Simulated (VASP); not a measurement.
# Mn (Pm-3m) in VASP: notebook, part 2 of 2

VASP 6.6.1. Earlier steps stand in the parts before.

**3. Single point, revPBE**

This run uses another cell than the first one, of 12.13 Å³/atom, 0.956 times its volume.

The input, INCAR:

```
SYSTEM = Mn
PREC = Accurate ; ENCUT = 520
EDIFF = 1E-6 ; ISMEAR = -1
SIGMA = 0.1 ; LREAL = .FALSE.
LASPH = .TRUE. ; NELM = 100
ALGO = Normal ; ISIF = 2
LWAVE = .FALSE. ; LCHARG = .FALSE.
GGA = RE ; NBANDS = 12
```

The input, KPOINTS:

```
regular mesh
0
G
  22 22 22
  0 0 0
```

The input, POSCAR:

```
Mn
1.0
    2.2973690587      0.0000000000      0.0000000000
    0.0000000000      2.2973690587      0.0000000000
    0.0000000000      0.0000000000      2.2973690587
Mn
1
Direct
    0.0000000000      0.0000000000      0.0000000000
```

Potentials or basis: VASP PAW PBE potentials, release 64 (Mn_pv).

Launch:

```bash
> cat potpaw_PBE.64/Mn_pv/POTCAR > POTCAR
> mpirun -np 1 vasp_std > vasp.out
```

OUTCAR:

```text
SYSTEM = Mn
   PREC = Accurate
   ENCUT = 520
   EDIFF = 1E-6
   ISMEAR = -1
   LREAL = .FALSE.
   LASPH = .TRUE.
   NELM = 100
   ISIF = 2
   GGA = RE

 ion  position               nearest neighbor table
   1  0.000  0.000  0.000-

  LATTYP: Found a simple cubic cell.
 ALAT       =     2.2973690587

  Lattice vectors:

 A1 = (   2.2973690587,   0.0000000000,   0.0000000000)
 A2 = (   0.0000000000,   2.2973690587,   0.0000000000)
 A3 = (   0.0000000000,   0.0000000000,   2.2973690587)

Analysis of symmetry for initial positions (statically):
=====================================================================
 Subroutine PRICEL returns:
 Original cell was already a primitive cell.

 Routine SETGRP: Setting up the symmetry group for a
 simple cubic supercell.

 Subroutine GETGRP returns: Found 48 space group operations
 (whereof 48 operations were pure point group operations)
 out of a pool of 48 trial point group operations.

The static configuration has the point symmetry O_h .

Analysis of symmetry for dynamics (positions and initial velocities):
=====================================================================
 Subroutine PRICEL returns:
 Original cell was already a primitive cell.

 Routine SETGRP: Setting up the symmetry group for a
 simple cubic supercell.

 Subroutine GETGRP returns: Found 48 space group operations
 (whereof 48 operations were pure point group operations)
 out of a pool of 48 trial point group operations.

The dynamic configuration has the point symmetry O_h .

 Subroutine INISYM returns: Found 48 space group operations
 (whereof 48 operations are pure point group operations),
 and found     1 'primitive' translations

----------------------------------------------------------------------------------------

                                     Primitive cell

  volume of cell :      12.1253

[... 105 lines left out ...]
     AMIX     =   0.40;   BMIX     =  1.00
     AMIX_MAG =   1.60;   BMIX_MAG =  1.00
  volume/ion in A,a.u.               =      12.13        81.83
  Fermi-wavevector in a.u.,A,eV,Ry     =   1.675554  3.166339 38.198116  2.807482
  Thomas-Fermi vector in A             =   2.760153
   LORBIT       =      0    0 simple, 1 ext, 2 COOP (PROOUT), +10 PAW based schemes
   GGA     = RE    functional components
   LHFCALC =     F    Hartree Fock is set to
   AEXX    =    0.0000 exact exchange contribution
   IVDW    =     0    specifies the selected vdW correction
   LEPSILON=     F    determine dielectric tensor
   LRPA    =     F    only Hartree local field effects (RPA)
 non-spin polarized calculation
  energy-cutoff  :      520.00
  volume of cell :       12.13
 maximum number of plane-waves:       341
 NGX is ok and might be reduce to    18
   NGX =  9   NGY =  9   NGZ =  9

 number of electron      13.0000008 magnetization

 Free energy of the ion-electron system (eV)
  ---------------------------------------------------
  ext. energy  EPLUGINS =         0.00000000
  ---------------------------------------------------
  free energy    TOTEN  =        -7.66646320 eV

  energy without entropy =       -7.60581879  energy(sigma->0) =       -7.63614099

 E-fermi :   9.3158     XC(G=0): -13.0930

 val. band max:        9.3147346208   @ k =   0.4545   0.3182   0.0455
 cond. band min:       9.3165821814   @ k =   0.3636   0.3182   0.2727
 fundamental gap:      0.0018475607
 Fermi energy:         9.3158122309

 k-point     1 :       0.0000    0.0000    0.0000
  band No.  band energies     occupation
      1     -38.4694      2.00000
      2     -38.4694      2.00000
      3     -38.4694      2.00000
      4       1.3923      2.00000
      5       5.7252      2.00000
      6       5.7252      2.00000
      7      10.9223      0.00000
      8      10.9223      0.00000
      9      10.9223      0.00000
     10      29.4574      0.00000
     11      29.4574      0.00000
     12      29.4574      0.00000
[... 331 lines left out ...]
 k-point    24 :       0.0909    0.0909    0.0000
  band No.  band energies     occupation
      1     -38.5342      2.00000
      2     -38.5268      2.00000
      3     -38.4580      2.00000
      4       1.9183      2.00000
      5       5.8894      2.00000
      6       6.0152      2.00000
      7      10.6010      0.00001
      8      10.7497      0.00000
      9      10.8070      0.00000
     10      27.1980      0.00000
     11      27.6102      0.00000
     12      30.2409      0.00000

 [... further k-points ...]
[... 5 lines left out ...]
  --------------------------------------------------------------------------------------
  -------------------------------------------------------------------------------------
  Total        0.0096639      0.0096639      0.0096639     -0.0000000      0.0000000     -0.0000000
  in kB        1.2769462      1.2769462      1.2769462     -0.0000000      0.0000000     -0.0000000
  external PRESSURE =       1.2769462 kB  Pullay stress =       0.0000000 kB

 VOLUME and BASIS-vectors are now :
 -----------------------------------------------------------------------------
  energy-cutoff  :      520.00
  volume of cell :       12.13
      direct lattice vectors                 reciprocal lattice vectors
     2.297369059  0.000000000  0.000000000     0.435280521  0.000000000  0.000000000
     0.000000000  2.297369059  0.000000000     0.000000000  0.435280521  0.000000000
     0.000000000  0.000000000  2.297369059     0.000000000  0.000000000  0.435280521

 POSITION                                       TOTAL-FORCE (eV/Angst)
 -----------------------------------------------------------------------------------
      0.00000      0.00000      0.00000         0.000000      0.000000      0.000000
 -----------------------------------------------------------------------------------
    total drift:                                0.000000      0.000000      0.000000

  FREE ENERGIE OF THE ION-ELECTRON SYSTEM (eV)
  ---------------------------------------------------
  free  energy   TOTEN  =        -7.6664631962 eV

  energy  without entropy=       -7.6058187891  energy(sigma->0) =       -7.63614099
```

stdout:

```text
POSCAR found type information on POSCAR Mn
 POSCAR found :  1 types and       1 ions
 scaLAPACK will be used
 -----------------------------------------------------------------------------
|                                                                             |
|                                                                             |
|     You enforced a specific xc type in the INCAR file but a different       |
|     I HOPE YOU KNOW WHAT YOU ARE DOING!                                     |
|                                                                             |
 -----------------------------------------------------------------------------

 LDA part: xc-table for (Slater+PW92), standard interpolation
 POSCAR, INCAR and KPOINTS ok, starting setup
 FFT: planning ... GRIDC
 FFT: planning ... GRID_SOFT
 FFT: planning ... GRID
 WAVECAR not read
 entering main loop
```

Run time: 21 s. Hardware: 1 thread of Intel Xeon Platinum 8488C (Sapphire Rapids), shared host; peak memory 0.16 GiB.

Results:

```
Free energy : -7.6665 eV
Pressure    : 0.1 GPa
```

Caveat: the PAW data sets were made with another functional, which shifts forces and pressure a little; the run has no spin polarisation. Spin polarisation is off, so any magnetic state and its effect on volume and gap are missing.
